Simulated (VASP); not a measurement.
# MnNbO6 (R-3) in VASP: single point with r2SCAN

Aim: the single point of MnNbO6 with r2SCAN.

All numbers are computed with VASP 6.6.1; they aren't measurements. Logs are shortened: lines on timing, memory, paths and dates and some standing lists are left out, and cuts for length are marked.

### Step 1. The cell of the first run

The structure is trigonal, space group R-3 (No. 148). Conventional cell: a = 5.051 Å, b = 5.051 Å, c = 13.505 Å, α = 90.00°, β = 90.00°, γ = 120.00°. Within 2.6 Å of Mn (site symmetry -3) lie 6 O at 1.98 Å. Nb (site symmetry -3) has 6 O at 1.85 Å within 2.5 Å. Within 2.9 Å of O (site symmetry 1) lie 1 Nb at 1.85 Å and 1 Mn at 1.98 Å and 8 O at 2.58 to 2.82 Å.

### Step 2. Single point, r2SCAN

Contents of POSCAR:

```
MnNbO6
1.0
    5.0508100000      0.0000000000      0.0000000000
   -2.5254050000      4.3741330000      0.0000000000
    0.0000000000     -2.9160860000      4.5018050000
Mn Nb O
1 1 6
Direct
    0.5000000000      0.0000000000      0.5000000000
    0.0000000000      0.0000000000      0.0000000000
    0.3427000000      0.4819000000      0.2427000000
    0.7608000000      0.1035000000      0.2427000000
    0.1392000000      0.9000000000      0.2427000000
    0.6573000000      0.5181000000      0.7573000000
    0.2392000000      0.8965000000      0.7573000000
    0.8608000000      0.1000000000      0.7573000000
```

Contents of INCAR.step1:

```
SYSTEM = MnNbO6
PREC = Accurate
ENCUT = 660
ISMEAR = -1
SIGMA = 0.1401
LREAL = .FALSE.
LASPH = .TRUE.
NELM = 120
NBANDS = 41
GGA = PE
ALGO = Normal
EDIFF = 1E-5
LWAVE = .TRUE.
LCHARG = .FALSE.
GGA_COMPAT = .FALSE.
```

Contents of INCAR.step2:

```
SYSTEM = MnNbO6
PREC = Accurate
ENCUT = 660
EDIFF = 1E-6
ISMEAR = -1
SIGMA = 0.1401
LREAL = .FALSE.
LASPH = .TRUE.
NELM = 120
ALGO = Normal
ISIF = 2
LWAVE = .FALSE.
LCHARG = .FALSE.
METAGGA = R2SCAN
LMIXTAU = .TRUE.
NBANDS = 41
ISTART = 1
GGA_COMPAT = .FALSE.
```

Contents of KPOINTS:

```
Automatic mesh
0
G
  6 6 6
  0 0 0
```

Potentials or basis: VASP PAW PBE potentials, release 64 (Mn_pv, Nb_sv, O).

Command:

```
> cat potpaw_PBE.64/Mn_pv/POTCAR potpaw_PBE.64/Nb_sv/POTCAR potpaw_PBE.64/O/POTCAR > POTCAR
> cp INCAR.step1 INCAR
> mpirun -np 1 vasp_std > vasp.out
> cp INCAR.step2 INCAR
> mpirun -np 1 vasp_std > vasp.out
```

OUTCAR:

```text
SYSTEM = MnNbO6
   PREC = Accurate
   ENCUT = 660
   EDIFF = 1E-6
   ISMEAR = -1
   LREAL = .FALSE.
   LASPH = .TRUE.
   NELM = 120
   ISIF = 2
   METAGGA = R2SCAN
   ISTART = 1

 ion  position               nearest neighbor table
   1  0.500  0.000  0.500-   5 1.98   8 1.98   7 1.98   4 1.98   6 1.98   3 1.98
   2  0.000  0.000  0.000-   4 1.85   7 1.85   5 1.85   8 1.85   3 1.85   6 1.85
   3  0.343  0.482  0.243-   2 1.85   1 1.98
   4  0.761  0.103  0.243-   2 1.85   1 1.98
   5  0.139  0.900  0.243-   2 1.85   1 1.98
   6  0.657  0.518  0.757-   2 1.85   1 1.98
   7  0.239  0.897  0.757-   2 1.85   1 1.98
   8  0.861  0.100  0.757-   2 1.85   1 1.98

  LATTYP: Found a trigonal (rhomboedric) cell.
 ALAT       =     5.3637492314
 COS(alpha) =     0.5566410161

  Lattice vectors:

 A1 = (   0.0000000000,  -2.9160860000,   4.5018050000)
 A2 = (   2.5254050000,   1.4580470000,   4.5018050000)
 A3 = (  -2.5254050000,   1.4580470000,   4.5018050000)

Analysis of symmetry for initial positions (statically):
=====================================================================
 Subroutine PRICEL returns:
 Original cell was already a primitive cell.

 Routine SETGRP: Setting up the symmetry group for a
 trigonal (rhombohedral) supercell.

 Subroutine GETGRP returns: Found  6 space group operations
 (whereof  6 operations were pure point group operations)
 out of a pool of 12 trial point group operations.

The static configuration has the point symmetry S_6 .

Analysis of symmetry for dynamics (positions and initial velocities):
=====================================================================
 Subroutine PRICEL returns:
 Original cell was already a primitive cell.

 Routine SETGRP: Setting up the symmetry group for a
 trigonal (rhombohedral) supercell.

 Subroutine GETGRP returns: Found  6 space group operations
 (whereof  6 operations were pure point group operations)
 out of a pool of 12 trial point group operations.

The dynamic configuration has the point symmetry S_6 .

 Subroutine INISYM returns: Found  6 space group operations
 (whereof  6 operations are pure point group operations),
 and found     1 'primitive' translations

----------------------------------------------------------------------------------------

                                     Primitive cell

  volume of cell :      99.4580

  direct lattice vectors                    reciprocal lattice vectors
     5.050810000  0.000000000  0.000000000     0.197988045  0.114308367  0.074044306
    -2.525405000  4.374133000  0.000000000     0.000000000  0.228616734  0.148088613
     0.000000000 -2.916086000  4.501805000     0.000000000  0.000000000  0.222133122

  length of vectors
     5.050810000  5.050812798  5.363749231     0.240308610  0.272389148  0.222133122

  position of ions in fractional coordinates (direct lattice)
     0.500000000  0.000000000  0.500000000
     0.000000000  0.000000000  0.000000000
     0.342700000  0.481900000  0.242700000
     0.760800000  0.103500000  0.242700000
     0.139200000  0.900000000  0.242700000
     0.657300000  0.518100000  0.757300000
     0.239200000  0.896500000  0.757300000
     0.860800000  0.100000000  0.757300000

  ion indices of the primitive-cell ions
   primitive index   ion index
                 1           1
                 2           2
                 3           3
                 4           4
                 5           5
                 6           6
                 7           7
                 8           8

----------------------------------------------------------------------------------------

 KPOINTS: Automatic mesh

Automatic generation of k-mesh.
 Grid dimensions read from file:
 generate k-points for:    6    6    6

 Generating k-lattice:

  Cartesian coordinates                     Fractional coordinates (reciprocal lattice)
     0.032998008  0.019051394  0.012340718     0.166666667  0.000000000 -0.000000000
     0.000000000  0.038102789  0.024681435     0.000000000  0.166666667 -0.000000000
     0.000000000  0.000000000  0.037022187     0.000000000  0.000000000  0.166666667

  Length of vectors
     0.040051435  0.045398191  0.037022187

  Shift w.r.t. Gamma in fractional coordinates (k-lattice)
     0.000000000  0.000000000  0.000000000

 Subroutine IBZKPT returns following result:
 ===========================================

 Found     40 irreducible k-points:

 Following reciprocal coordinates:
            Coordinates               Weight
  0.000000  0.000000  0.000000      1.000000
  0.166667  0.000000  0.000000      6.000000
  0.333333 -0.000000  0.000000      6.000000
  0.500000  0.000000  0.000000      3.000000
  0.000000  0.166667  0.000000      6.000000
  0.166667  0.166667  0.000000      6.000000
[... 16 lines left out ...]
  0.000000  0.166667  0.166667      6.000000
  0.166667  0.166667  0.166667      6.000000
 [... further k-points ...]
   k-points           NKPTS =     40   k-points in BZ     NKDIM =     40   number of bands    NBANDS=     41
   number of dos      NEDOS =    301   number of ions     NIONS =      8
   total plane-waves  NPLWV =  84672
   dimension x,y,z NGX =    42 NGY =   42 NGZ =   48
   dimension x,y,z NGXF=    84 NGYF=   84 NGZF=   96
   ions per type =               1   1   6
   NGX,Y,Z   is equivalent  to a cutoff of  13.82, 13.82, 14.88 a.u.
   NGXF,Y,Z  is equivalent  to a cutoff of  27.65, 27.65, 29.75 a.u.
 SYSTEM =  MnNbO6
   PREC   = accura    normal or accurate (medium, high low for compatibility)
   ISTART =      1    job   : 0-new  1-cont  2-samecut
   ICHARG =      0    charge: 1-file 2-atom 10-const
   ISPIN  =      1    spin polarized calculation?
   LNONCOLLINEAR =      F non collinear calculations
   LSORBIT =      F    spin-orbit coupling
   LASPH  =      T    aspherical Exc in radial PAW
   ENCUT  =  660.0 eV  48.51 Ry    6.96 a.u.  10.58 10.58 11.24*2*pi/ulx,y,z
   NELM   =    120;   NELMIN=  2; NELMDL=  0     # of ELM steps
   EDIFF  = 0.1E-05   stopping-criterion for ELM
   LREAL  =      F    real-space projection
   EDIFFG = 0.1E-04   stopping-criterion for IOM
   NSW    =      0    number of steps for IOM
   IBRION =     -1    ionic relax: 0-MD 1-quasi-New 2-CG
   NFREE  =      0    steps in history (QN), initial steepest desc. (CG)
   ISIF   =      2    stress and relaxation
   ISYM   =      2    0-nonsym 1-usesym 2-fastsym
   POTIM  = 0.5000    time-step for ionic-motion
   TEBEG  =    0.0;   TEEND  =   0.0 temperature during run
   PSTRESS=    0.0 pullay stress
   NELECT =      62.0000    total number of electrons
   NUPDOWN=      -1.0000    fix difference up-down
   EMIN   =  10.00;   EMAX   =-10.00  energy-range for DOS
   EFERMI =   0.00;   METHOD = LEGACY
   ISMEAR =    -1;   SIGMA  =   0.14  broadening in eV -4-tet -1-fermi 0-gaus
   EFERMI_NEDOS =   21; number of points for ismear=-14 and -15
   IALGO  =     38    algorithm
   IMIX   =      4    mixing-type and parameters
     AMIX     =   0.40;   BMIX     =  1.00
     AMIX_MAG =   1.60;   BMIX_MAG =  1.00
  volume/ion in A,a.u.               =      12.43        83.90
  Fermi-wavevector in a.u.,A,eV,Ry     =   1.398488  2.642760 26.609859  1.955769
  Thomas-Fermi vector in A             =   2.521641
   LORBIT       =      0    0 simple, 1 ext, 2 COOP (PROOUT), +10 PAW based schemes
   METAGGA = R2SCAN    functional components
   LHFCALC =     F    Hartree Fock is set to
   AEXX    =    0.0000 exact exchange contribution
   IVDW    =     0    specifies the selected vdW correction
   LEPSILON=     F    determine dielectric tensor
   LRPA    =     F    only Hartree local field effects (RPA)
 non-spin polarized calculation
  energy-cutoff  :      660.00
  volume of cell :       99.46
 maximum number of plane-waves:      3850
   NGX = 21   NGY = 21   NGZ = 23

 number of electron      62.0000008 magnetization

 Free energy of the ion-electron system (eV)
  ---------------------------------------------------
  ext. energy  EPLUGINS =         0.00000000
  ---------------------------------------------------
  free energy    TOTEN  =       -84.26812235 eV

  energy without entropy =      -83.80763954  energy(sigma->0) =      -84.03788094

 E-fermi :   1.0185     XC(G=0): -10.8187

 val. band max:        1.0128974646   @ k =   0.1667   0.3333   0.0000
 cond. band min:       1.0231937702   @ k =   0.3333   0.1667   0.5000
 fundamental gap:      0.0102963056
 Fermi energy:         1.0184546705

 k-point     1 :       0.0000    0.0000    0.0000
  band No.  band energies     occupation
      1     -54.3076      2.00000
      2     -49.9465      2.00000
      3     -49.9377      2.00000
      4     -49.9377      2.00000
      5     -30.2077      2.00000
      6     -30.1828      2.00000
[... 33 lines left out ...]
     40       9.9968      0.00000
     41      13.0901      0.00000

 k-point     2 :       0.1667    0.0000    0.0000
  band No.  band energies     occupation
      1     -54.3075      2.00000
      2     -49.9465      2.00000
      3     -49.9377      2.00000
      4     -49.9377      2.00000
      5     -30.2078      2.00000
      6     -30.1847      2.00000
[... 33 lines left out ...]
     40      10.3912      0.00000
     41      13.0106      0.00000

 k-point     3 :       0.3333   -0.0000    0.0000
  band No.  band energies     occupation
      1     -54.3075      2.00000
      2     -49.9465      2.00000
      3     -49.9377      2.00000
      4     -49.9377      2.00000
      5     -30.2082      2.00000
      6     -30.1885      2.00000
[... 33 lines left out ...]
     40      11.3231      0.00000
     41      12.7171      0.00000

 k-point     4 :       0.5000    0.0000    0.0000
  band No.  band energies     occupation
      1     -54.3075      2.00000
      2     -49.9465      2.00000
      3     -49.9377      2.00000
      4     -49.9377      2.00000
      5     -30.2084      2.00000
      6     -30.1904      2.00000
[... 825 lines left out ...]
     40      11.2346      0.00000
     41      12.6914      0.00000

 k-point    23 :       0.0000    0.1667    0.1667
  band No.  band energies     occupation
      1     -54.3075      2.00000
      2     -49.9465      2.00000
      3     -49.9377      2.00000
      4     -49.9377      2.00000
      5     -30.2106      2.00000
      6     -30.1846      2.00000
[... 33 lines left out ...]
     40      11.0910      0.00000
     41      12.5981      0.00000

 k-point    24 :       0.1667    0.1667    0.1667
  band No.  band energies     occupation
      1     -54.3075      2.00000
      2     -49.9465      2.00000
      3     -49.9377      2.00000
      4     -49.9377      2.00000
      5     -30.2104      2.00000
      6     -30.1868      2.00000
[... 33 lines left out ...]
     40      11.4827      0.00000
     41      12.8062      0.00000

 [... further k-points ...]

------------------------ aborting loop because EDIFF is reached ----------------------------------------

  FORCE on cell =-STRESS in cart. coord.  units (eV):
  Direction    XX          YY          ZZ          XY          YZ          ZX
  --------------------------------------------------------------------------------------
  -------------------------------------------------------------------------------------
  Total        2.1309983      2.1310015      1.0365556     -0.0003873      0.0000006      0.0000000
  in kB       34.3284343     34.3284850     16.6979634     -0.0062395      0.0000099      0.0000000
  external PRESSURE =      28.4516276 kB  Pullay stress =       0.0000000 kB

 VOLUME and BASIS-vectors are now :
 -----------------------------------------------------------------------------
  energy-cutoff  :      660.00
  volume of cell :       99.46
      direct lattice vectors                 reciprocal lattice vectors
     5.050810000  0.000000000  0.000000000     0.197988045  0.114308367  0.074044306
    -2.525405000  4.374133000  0.000000000     0.000000000  0.228616734  0.148088613
     0.000000000 -2.916086000  4.501805000     0.000000000  0.000000000  0.222133122

 POSITION                                       TOTAL-FORCE (eV/Angst)
 -----------------------------------------------------------------------------------
      2.52541     -1.45804      2.25090         0.000000     -0.000000     -0.000000
      0.00000      0.00000      0.00000         0.000000     -0.000000     -0.000000
      0.51392      1.40016      1.09259         0.202305      5.040383      3.852210
      3.58128     -0.25501      1.09259        -4.466247     -2.344987      3.852210
     -1.56979      3.22899      1.09259         4.263942     -2.695389      3.852210
      2.01149      0.05789      3.40922        -0.202305     -5.040383     -3.852210
     -1.05587      1.71306      3.40922         4.466247      2.344987     -3.852210
      4.09520     -1.77094      3.40922        -4.263942      2.695389     -3.852210
 -----------------------------------------------------------------------------------
    total drift:                                0.000000      0.000000      0.000000

  FREE ENERGIE OF THE ION-ELECTRON SYSTEM (eV)
  ---------------------------------------------------
  free  energy   TOTEN  =       -84.2681223514 eV

  energy  without entropy=      -83.8076395380  energy(sigma->0) =      -84.03788094
```

Wall time 38 min (1 thread of Intel Xeon 8259CL, shared host); peak memory 0.45 GiB.

Results:

```
Free energy            : -84.2681 eV
Pressure               : 2.8 GPa
Largest force          : 6.347 eV/Å
Band gap on the k mesh : zero (bands 31 and 32 overlap by 0.02 eV)
```

Forces in eV/Å, atoms in the order of the input:
```
Mn   0.000  0.000  0.000
Nb   0.000  0.000  0.000
O    0.202  5.040  3.852
O   -4.466 -2.345  3.852
O    4.264 -2.695  3.852
O   -0.202 -5.040 -3.852
O    4.466  2.345 -3.852
O   -4.264  2.695 -3.852
```

Stress tensor (GPa, compression positive):
```
3.43 0.00 0.00
0.00 3.43 0.00
0.00 0.00 1.67
```

Caveat: the PAW data sets were made with another functional, which shifts forces and pressure a little; the run has no spin polarisation.
